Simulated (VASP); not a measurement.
# HgTe (F-43m) in VASP: single point with PBEsol

Aim: the single point of HgTe with PBEsol.

Everything below comes from runs of VASP 6.6.1. Logs are shortened: lines on timing, memory, paths and dates and some standing lists are left out, and cuts for length are marked.

## 1. The cell of the first run

The structure is cubic, space group F-43m (No. 216). Conventional cell: a = 6.480 Å, b = 6.480 Å, c = 6.480 Å, α = 90.00°, β = 90.00°, γ = 90.00°. Within 3.7 Å of Hg (site symmetry -43m) lie 4 Te at 2.81 Å. Te (site symmetry -43m) has 4 Hg at 2.81 Å within 3.7 Å.

## 2. Single point, PBEsol (34.02 Å³/atom)

The input, INCAR:

```
  ALGO = Normal
  EDIFF = 1E-6
  ENCUT = 500
  GGA = PS
  GGA_COMPAT = F
  ISIF = 2
  ISMEAR = 0
  LASPH = T
  LCHARG = F
  LREAL = F
  LWAVE = F
  NBANDS = 16
  NELM = 120
  PREC = Accurate
  SIGMA = 0.05
```

The input, KPOINTS:

```
k-points
0
Gamma
  10 10 10
```

The input, POSCAR:

```
HgTe
1.0
    0.0000000000      3.2402398589      3.2402398589
    3.2402398589      0.0000000000      3.2402398589
    3.2402398589      3.2402398589      0.0000000000
Hg Te
1 1
Direct
    0.0000000000      0.0000000000      0.0000000000
    0.2500000000      0.2500000000      0.2500000000
```

Potentials or basis: VASP PAW PBE potentials, release 64 (Hg, Te).

Command:

```
$ cat potpaw_PBE.64/Hg/POTCAR potpaw_PBE.64/Te/POTCAR > POTCAR
$ mpirun -np 1 vasp_std > vasp.out
```

OUTCAR:

```text
EDIFF = 1E-6
   ENCUT = 500
   GGA = PS
   ISIF = 2
   ISMEAR = 0
   LASPH = T
   LREAL = F
   NELM = 120
   PREC = Accurate

 ion  position               nearest neighbor table
   1  0.000  0.000  0.000-   2 2.81   2 2.81   2 2.81   2 2.81
   2  0.250  0.250  0.250-   1 2.81   1 2.81   1 2.81   1 2.81

  LATTYP: Found a face centered cubic cell.
 ALAT       =     6.4804797178

  Lattice vectors:

 A1 = (   0.0000000000,   3.2402398589,   3.2402398589)
 A2 = (   3.2402398589,   0.0000000000,   3.2402398589)
 A3 = (   3.2402398589,   3.2402398589,   0.0000000000)

Analysis of symmetry for initial positions (statically):
=====================================================================
 Subroutine PRICEL returns:
 Original cell was already a primitive cell.

 Routine SETGRP: Setting up the symmetry group for a
 face centered cubic supercell.

 Subroutine GETGRP returns: Found 24 space group operations
 (whereof 24 operations were pure point group operations)
 out of a pool of 48 trial point group operations.

The static configuration has the point symmetry T_d .

Analysis of symmetry for dynamics (positions and initial velocities):
=====================================================================
 Subroutine PRICEL returns:
 Original cell was already a primitive cell.

 Routine SETGRP: Setting up the symmetry group for a
 face centered cubic supercell.

 Subroutine GETGRP returns: Found 24 space group operations
 (whereof 24 operations were pure point group operations)
 out of a pool of 48 trial point group operations.

The dynamic configuration has the point symmetry T_d .

 Subroutine INISYM returns: Found 24 space group operations
 (whereof 24 operations are pure point group operations),
 and found     1 'primitive' translations

----------------------------------------------------------------------------------------

                                     Primitive cell

  volume of cell :      68.0396

  direct lattice vectors                    reciprocal lattice vectors
     0.000000000  3.240239859  3.240239859    -0.154309564  0.154309564  0.154309564
     3.240239859  0.000000000  3.240239859     0.154309564 -0.154309564  0.154309564
     3.240239859  3.240239859  0.000000000     0.154309564  0.154309564 -0.154309564

  length of vectors
     4.582391154  4.582391154  4.582391154     0.267272005  0.267272005  0.267272005

  position of ions in fractional coordinates (direct lattice)
     0.000000000  0.000000000  0.000000000
     0.250000000  0.250000000  0.250000000

  ion indices of the primitive-cell ions
   primitive index   ion index
                 1           1
                 2           2

----------------------------------------------------------------------------------------

 KPOINTS: k-points

Automatic generation of k-mesh.
 Grid dimensions read from file:
 generate k-points for:   10   10   10

 Generating k-lattice:

  Cartesian coordinates                     Fractional coordinates (reciprocal lattice)
    -0.015430956  0.015430956  0.015430956     0.100000000  0.000000000  0.000000000
     0.015430956 -0.015430956  0.015430956     0.000000000  0.100000000  0.000000000
     0.015430956  0.015430956 -0.015430956     0.000000000  0.000000000  0.100000000

  Length of vectors
     0.026727201  0.026727201  0.026727201

  Shift w.r.t. Gamma in fractional coordinates (k-lattice)
     0.000000000  0.000000000  0.000000000

 Subroutine IBZKPT returns following result:
 ===========================================

 Found     47 irreducible k-points:

 Following reciprocal coordinates:
            Coordinates               Weight
  0.000000  0.000000  0.000000      1.000000
  0.100000  0.000000  0.000000      8.000000
  0.200000  0.000000  0.000000      8.000000
  0.300000  0.000000  0.000000      8.000000
  0.400000  0.000000  0.000000      8.000000
  0.500000  0.000000  0.000000      4.000000
[... 16 lines left out ...]
  0.300000  0.300000  0.000000      6.000000
  0.400000  0.300000  0.000000     24.000000
 [... further k-points ...]
   k-points           NKPTS =     47   k-points in BZ     NKDIM =     47   number of bands    NBANDS=     16
   number of dos      NEDOS =    301   number of ions     NIONS =      2
   total plane-waves  NPLWV =  46656
   dimension x,y,z NGX =    36 NGY =   36 NGZ =   36
   dimension x,y,z NGXF=    72 NGYF=   72 NGZF=   72
   ions per type =               1   1
   NGX,Y,Z   is equivalent  to a cutoff of  13.06, 13.06, 13.06 a.u.
   NGXF,Y,Z  is equivalent  to a cutoff of  26.12, 26.12, 26.12 a.u.
 SYSTEM =  unknown system
   PREC   = accura    normal or accurate (medium, high low for compatibility)
   ISTART =      0    job   : 0-new  1-cont  2-samecut
   ICHARG =      2    charge: 1-file 2-atom 10-const
   ISPIN  =      1    spin polarized calculation?
   LNONCOLLINEAR =      F non collinear calculations
   LSORBIT =      F    spin-orbit coupling
   LASPH  =      T    aspherical Exc in radial PAW
   ENCUT  =  500.0 eV  36.75 Ry    6.06 a.u.   8.35  8.35  8.35*2*pi/ulx,y,z
   NELM   =    120;   NELMIN=  2; NELMDL= -5     # of ELM steps
   EDIFF  = 0.1E-05   stopping-criterion for ELM
   LREAL  =      F    real-space projection
   EDIFFG = 0.1E-04   stopping-criterion for IOM
   NSW    =      0    number of steps for IOM
   IBRION =     -1    ionic relax: 0-MD 1-quasi-New 2-CG
   NFREE  =      0    steps in history (QN), initial steepest desc. (CG)
   ISIF   =      2    stress and relaxation
   ISYM   =      2    0-nonsym 1-usesym 2-fastsym
   POTIM  = 0.5000    time-step for ionic-motion
   TEBEG  =    0.0;   TEEND  =   0.0 temperature during run
   PSTRESS=    0.0 pullay stress
   NELECT =      18.0000    total number of electrons
   NUPDOWN=      -1.0000    fix difference up-down
   EMIN   =  10.00;   EMAX   =-10.00  energy-range for DOS
   EFERMI =   0.00;   METHOD = LEGACY
   ISMEAR =     0;   SIGMA  =   0.05  broadening in eV -4-tet -1-fermi 0-gaus
   EFERMI_NEDOS =   21; number of points for ismear=-14 and -15
   IALGO  =     38    algorithm
   IMIX   =      4    mixing-type and parameters
     AMIX     =   0.40;   BMIX     =  1.00
     AMIX_MAG =   1.60;   BMIX_MAG =  1.00
  volume/ion in A,a.u.               =      34.02       229.58
  Fermi-wavevector in a.u.,A,eV,Ry     =   1.050941  1.985991 15.027334  1.104478
  Thomas-Fermi vector in A             =   2.185965
   LORBIT       =      0    0 simple, 1 ext, 2 COOP (PROOUT), +10 PAW based schemes
   GGA     = PS    functional components
   LHFCALC =     F    Hartree Fock is set to
   AEXX    =    0.0000 exact exchange contribution
   IVDW    =     0    specifies the selected vdW correction
   LEPSILON=     F    determine dielectric tensor
   LRPA    =     F    only Hartree local field effects (RPA)
 non-spin polarized calculation
 Gauss-broadening in eV      SIGMA  =   0.05
  energy-cutoff  :      500.00
  volume of cell :       68.04
 maximum number of plane-waves:      1759
 NGX is ok and might be reduce to    36

 number of electron      18.0000002 magnetization

 Free energy of the ion-electron system (eV)
  ---------------------------------------------------
  ext. energy  EPLUGINS =         0.00000000
  ---------------------------------------------------
  free energy    TOTEN  =        -4.37427583 eV

  energy without entropy =       -4.37419827  energy(sigma->0) =       -4.37423705

 E-fermi :   2.8869     XC(G=0):  -8.9027

 val. band max:        2.8716451609   @ k =   0.0000   0.0000   0.0000
 cond. band min:       3.3687342889   @ k =   0.1000   0.0000   0.0000
 fundamental gap:      0.4970891280
 Fermi energy:         2.8869299595

 k-point     1 :       0.0000    0.0000    0.0000
  band No.  band energies     occupation
      1      -9.0973      2.00000
      2      -4.4292      2.00000
      3      -4.4292      2.00000
      4      -4.4292      2.00000
      5      -3.9025      2.00000
      6      -3.9025      2.00000
[... 8 lines left out ...]
     15      12.3985      0.00000
     16      12.3985      0.00000

 k-point     2 :       0.1000    0.0000    0.0000
  band No.  band energies     occupation
      1      -9.0476      2.00000
      2      -4.4152      2.00000
      3      -4.4152      2.00000
      4      -4.4125      2.00000
      5      -3.9041      2.00000
      6      -3.9041      2.00000
[... 8 lines left out ...]
     15      11.6978      0.00000
     16      11.6978      0.00000

 k-point     3 :       0.2000    0.0000    0.0000
  band No.  band energies     occupation
      1      -8.9132      2.00000
      2      -4.3804      2.00000
      3      -4.3804      2.00000
      4      -4.3442      2.00000
      5      -3.9054      2.00000
      6      -3.9054      2.00000
[... 8 lines left out ...]
     15      11.3019      0.00000
     16      11.3019      0.00000

 k-point     4 :       0.3000    0.0000    0.0000
  band No.  band energies     occupation
      1      -8.7379      2.00000
      2      -4.3418      2.00000
      3      -4.3418      2.00000
      4      -4.1775      2.00000
      5      -3.9000      2.00000
      6      -3.9000      2.00000
[... 8 lines left out ...]
     15      11.4915      0.00000
     16      11.4915      0.00000
[... 324 lines left out ...]
 k-point    22 :      -0.2000    0.2000    0.0000
  band No.  band energies     occupation
      1      -8.6769      2.00000
      2      -4.3220      2.00000
      3      -4.3050      2.00000
      4      -4.1666      2.00000
      5      -3.9254      2.00000
      6      -3.8676      2.00000
[... 8 lines left out ...]
     15      12.2155      0.00000
     16      12.4855      0.00000

 k-point    23 :       0.3000    0.3000    0.0000
  band No.  band energies     occupation
      1      -8.6139      2.00000
      2      -4.3246      2.00000
      3      -4.2241      2.00000
      4      -4.2241      2.00000
      5      -3.9047      2.00000
      6      -3.8620      2.00000
[... 8 lines left out ...]
     15      12.8173      0.00000
     16      13.7579      0.00000

 k-point    24 :       0.4000    0.3000    0.0000
  band No.  band energies     occupation
      1      -8.4936      2.00000
      2      -4.2823      2.00000
      3      -4.1808      2.00000
      4      -4.1539      2.00000
      5      -3.8562      2.00000
      6      -3.8119      2.00000
[... 8 lines left out ...]
     15      13.0905      0.00000
     16      14.1931      0.00000

 [... further k-points ...]

------------------------ aborting loop because EDIFF is reached ----------------------------------------

  FORCE on cell =-STRESS in cart. coord.  units (eV):
  Direction    XX          YY          ZZ          XY          YZ          ZX
  --------------------------------------------------------------------------------------
  -------------------------------------------------------------------------------------
  Total        0.2970744      0.2970744      0.2970744      0.0000000      0.0000000     -0.0000000
  in kB        6.9954289      6.9954289      6.9954289      0.0000000      0.0000000     -0.0000000
  external PRESSURE =       6.9954289 kB  Pullay stress =       0.0000000 kB

 VOLUME and BASIS-vectors are now :
 -----------------------------------------------------------------------------
  energy-cutoff  :      500.00
  volume of cell :       68.04
      direct lattice vectors                 reciprocal lattice vectors
     0.000000000  3.240239859  3.240239859    -0.154309564  0.154309564  0.154309564
     3.240239859  0.000000000  3.240239859     0.154309564 -0.154309564  0.154309564
     3.240239859  3.240239859  0.000000000     0.154309564  0.154309564 -0.154309564

 POSITION                                       TOTAL-FORCE (eV/Angst)
 -----------------------------------------------------------------------------------
      0.00000      0.00000      0.00000         0.000000      0.000000     -0.000000
      1.62012      1.62012      1.62012        -0.000000     -0.000000      0.000000
 -----------------------------------------------------------------------------------
    total drift:                               -0.000000     -0.000000     -0.000000

  FREE ENERGIE OF THE ION-ELECTRON SYSTEM (eV)
  ---------------------------------------------------
  free  energy   TOTEN  =        -4.3742758322 eV

  energy  without entropy=       -4.3741982695  energy(sigma->0) =       -4.37423705
```

It took 34 s on 1 thread of Intel Xeon 8481C, shared host; peak memory 0.23 GiB.

What came out:

| Property | Result |
| --- | --- |
| Free energy | -4.3743 eV |
| Pressure | 0.7 GPa |
| Band gap on the k mesh | zero (filled and empty bands touch) |

Caveat: semilocal functionals underestimate gaps, and a narrow one can read as zero; the PAW data sets were made with another functional, which shifts forces and pressure a little; spin-orbit coupling is left out, which moves the levels of the heavy elements.

The gap in the log of VASP goes by the Fermi energy; the results here count the filled bands.